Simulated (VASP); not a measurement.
Crystal: MgSe.

```
CELL_PARAMETERS angstrom
0.00000 2.72550 2.72550
2.72550 0.00000 2.72550
2.72550 2.72550 0.00000
ATOMIC_POSITIONS crystal
Se 0.50000 0.50000 0.50000
Mg 0.00000 0.00000 0.00000
```

Base run:

| Item | Value |
| --- | --- |
| Program | VASP 6.6.1 |
| Functional | r2SCAN |
| Potentials or basis | VASP PAW PBE potentials, release 64 (Se, Mg) |
| Cutoff | 660 eV |
| k mesh | 8 × 8 × 8 |
| Occupations | fermi-dirac, width 0.05 eV |
| Spin | no spin polarisation |

Its results: band gap on the k mesh 2.46 eV (least direct gap 3.50 eV); pressure 0.5 GPa.

Problem. The run is repeated on the same cell with these changes: functional from r2SCAN to LDA; potentials or basis from VASP PAW PBE potentials, release 64 (Se, Mg) to VASP PAW LDA potentials, release 64 (Se, Mg); cutoff from 660 eV to 600 eV. What comes out?

Solution. Band gap on the k mesh 1.65 eV (least direct gap 2.40 eV); pressure -2.4 GPa.

Caveats: the PAW data sets were made with another functional, which shifts forces and pressure a little (at least some runs).

A k mesh can miss the band edges.

Wall time of the runs with 2 atoms in the input: LDA single point, 9 s; r2SCAN single point, 48 s. They ran on one MPI rank of Intel Xeon Platinum 8488C (Sapphire Rapids). Launch command: `mpirun -np 1 vasp_std > vasp.out`. This isn't a like-for-like benchmark. The hosts were shared with other jobs, which can slow a run.
